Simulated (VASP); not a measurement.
# Ni: single point with revPBE

Ni:

```
Ni
1.0
     0.00000    2.57290    2.57290
     2.57290    0.00000    2.57290
     2.57290    2.57290    0.00000
Ni
2
Cartesian
  0.6432 0.6432 0.6432
  4.5026 4.5026 4.5026
```

This isn't the form of Ni at room conditions, which is fcc.

```
Program             : VASP 6.6.1
Task                : single point
Functional          : revPBE
Potentials or basis : VASP PAW PBE potentials, release 64 (Ni)
Cutoff              : 520 eV
k mesh              : 17 × 17 × 17
Occupations         : fermi-dirac, width 0.05 eV
Spin                : collinear spin, ferromagnetic start
Starting moments    : [-0.854, -0.854] μB
```

The pressure is 0.1 GPa, the net moment is -1.59 μB per cell and the site moments are Ni -0.81 μB. The valence electrons inside the program's atomic spheres are Ni 9.18.

Levels at points of the mesh, in eV from the Fermi level:
Spin up:
| k point | band 6 | band 7 | band 8 | band 9 | band 10 | band 11 | band 12 | band 13 |
| --- | --- | --- | --- | --- | --- | --- | --- | --- |
| (0.00, 0.00, 0.00) | -2.30 | -0.84 | -0.84 | -0.84 | 0.10 | 0.10 | 11.51 | 11.51 |
Spin down:
```tsv
k point	band 8	band 9	band 10	band 11	band 12	band 13	band 14	band 15
(0.00, 0.00, 0.00)	-1.70	-1.70	-0.81	-0.81	11.38	11.38	11.38	11.98
```

Run time: 5.7 min on 1 thread of Oxide Virtual Turin-like Processor, on a shared host, peak memory 0.25 GiB.

Caveat: the PAW data sets were made with another functional, which shifts forces and pressure a little.
